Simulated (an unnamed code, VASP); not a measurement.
**One calculation of ZnOs2, two programs**

```xyz
6
Lattice="0.0000 3.6388 3.6388 3.6388 0.0000 3.6388 3.6388 3.6388 0.0000" Properties=species:S:1:pos:R:3 pbc="T T T"
Zn    0.0000    0.0000    0.0000
Zn    1.8194    1.8194    1.8194
Os    4.5484    4.5484    4.5484
Os    4.5484    2.7291    2.7291
Os    2.7291    2.7291    4.5484
Os    2.7291    4.5484    2.7291
```

Alike in both runs: functional PBE; k mesh 4 × 4 × 4; occupations gaussian, width 0.1 eV; no spin polarisation.

The unnamed code relaxed the structure, and its values are those at the end. VASP's run is a single point on that final structure, the one shown.

```csv
,VASP,unnamed code
version,VASP 6.6.1,unnamed code
potentials or method,"VASP PAW PBE potentials, release 64 (Zn, Os)","scalar-relativistic, plane waves, PAW"
plane-wave cutoff (eV),520,420
valence electrons in the cell,56,88
```

|  | VASP | unnamed code | unnamed code less VASP |
| --- | --- | --- | --- |
| gap on the k mesh at the Fermi level (eV) | none | none | - |
| pressure (GPa) | 0.1 | 0.1 | -0.06 |

A gap of «none» marks a metal or a gap that the smearing closes. VASP's potentials hold 56 valence electrons a cell and the unnamed code's 88, so a difference there can come from the potentials and not from the codes.

The k mesh is coarse, so the values compare programs but aren't converged. Spin-orbit coupling is off throughout.

Cost of the runs:

|  | unnamed code | VASP |
| --- | --- | --- |
| wall time | 6.8 s | not given |
| run on | 1 thread | 1 core |
| processor | Intel Xeon 6975P-C (Granite Rapids) | Intel Xeon Platinum 8488C (Sapphire Rapids) |
| launch command | `dft run input.yaml --threads 1 --pin off --max-ram 2560MiB --backend cpu --events-out ev --progress --plain --runs-dir out` | `mpirun -np 1 vasp_std > vasp.out` |

Each run was timed once on a shared host, so it is rough. The unnamed code's time covers its whole relaxation, of 5 steps. The unnamed code was a development build. These times show the scale of the cost.
